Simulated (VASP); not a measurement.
Wanted: the native input for a VASP 6.6.1 run.

- Task: relaxation of cell and atoms
- Functional: LDA
- Potentials or basis: VASP PAW LDA potentials, release 64 (Sn_d)
- Cutoff: 500 eV
- k mesh: 6 × 6 × 6
- Occupations: methfessel-paxton, width 0.05 eV
- Spin: no spin polarisation
- Dipole correction: no
- Further INCAR settings: ALGO = Normal; EDIFF = 1e-07; IBRION = 2; EDIFFG = -0.02; NSW = 60; ISIF = 3

The structure of Sn lies in POSCAR:

```
Sn
1.0
    0.0000000000      3.2333428000      3.2333428000
    3.2333428000      0.0000000000      3.2333428000
    3.2333428000      3.2333428000      0.0000000000
Sn
2
Direct
    0.0000000000      0.0000000000      0.0000000000
    0.2500000000      0.2500000000      0.2500000000
```

This isn't the form of Sn at room conditions, which is tetragonal (white tin).

The input as run:

INCAR

```
PREC = Accurate ; ENCUT = 500
EDIFF = 1E-7 ; ISMEAR = 1
SIGMA = 0.05 ; LREAL = False
LASPH = True ; NELM = 120
ALGO = Normal ; ISIF = 3
LWAVE = False ; LCHARG = False
GGA = CA ; IBRION = 2
NSW = 60 ; EDIFFG = -0.02
GGA_COMPAT = False ; NELMIN = 4
```

KPOINTS

```
regular mesh
0
Gamma
  6 6 6
```

Potentials or basis: VASP PAW LDA potentials, release 64 (Sn_d).

Run with:

```console
$ cat potpaw_LDA.64/Sn_d/POTCAR > POTCAR
$ mpirun -np 1 vasp_std > vasp.out
```

It gave:

| Quantity | Value |
| --- | --- |
| Relaxed volume | 34.02 Å³/atom |
| Relaxed cell | a = 4.582 Å, b = 4.582 Å, c = 4.582 Å, α = 60.00°, β = 60.00°, γ = 60.00° |
| Space group after relaxing (to 0.1 Å) | Fd-3m (No. 227) |
| Energy gained by relaxing | 0.1 meV/atom |
| Ionic steps | 2 |
| Pressure after relaxing | -0.1 GPa |
| Band gap on the k mesh | zero (bands 14 and 15 overlap by 0.18 eV) |

Caveat: spin-orbit coupling is left out, which moves the levels of the heavy elements.

It took 22 s on 1 thread of Intel Xeon 8481C, with other jobs on the host, peak memory 0.17 GiB.
